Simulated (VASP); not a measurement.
Here is a VASP 6.6.1 calculation.

File INCAR:

```
PREC = Accurate
ENCUT = 500
EDIFF = 1E-6
ISMEAR = -1
SIGMA = 0.05
LREAL = F
LASPH = T
NELM = 120
ALGO = Normal
ISIF = 2
LWAVE = F
LCHARG = T
GGA = PE
LELF = T
LVHAR = T
NBANDS = 46
GGA_COMPAT = F
```

File KPOINTS:

```
Automatic mesh
0
Gamma
  2 2 2
```

The input POSCAR:

```
GaAs
1.0
    5.7500000000      0.0000000000      0.0000000000
    0.0000000000      5.7500000000      0.0000000000
    0.0000000000      0.0000000000      5.7500000000
Ga As
4 4
Direct
    0.0000000000      0.0000000000      0.0000000000
    0.0000000000      0.5000000000      0.5000000000
    0.5000000000      0.0000000000      0.5000000000
    0.5000000000      0.5000000000      0.0000000000
    0.2500000000      0.2500000000      0.2500000000
    0.2500000000      0.7500000000      0.7500000000
    0.7500000000      0.2500000000      0.7500000000
    0.7500000000      0.7500000000      0.2500000000
```

Potentials or basis: VASP PAW PBE potentials, release 64 (Ga_d, As).

Command:

```sh
$ cat potpaw_PBE.64/Ga_d/POTCAR potpaw_PBE.64/As/POTCAR > POTCAR
$ mpirun -np 1 vasp_std > vasp.out
```

Task: Predict the pressure.

Result: 0.7 GPa.

Task: Predict the band gap on the k mesh.

Result: 0.13 eV.

Caveat: the k points lie up to 0.55 Å⁻¹ apart; semilocal functionals underestimate gaps, and a narrow one can read as zero.

Time and hardware: the PBE single point behind this (8 atoms in its input) took 64 s of wall time on one MPI rank of Intel Xeon 8481C. The host was shared with other jobs.
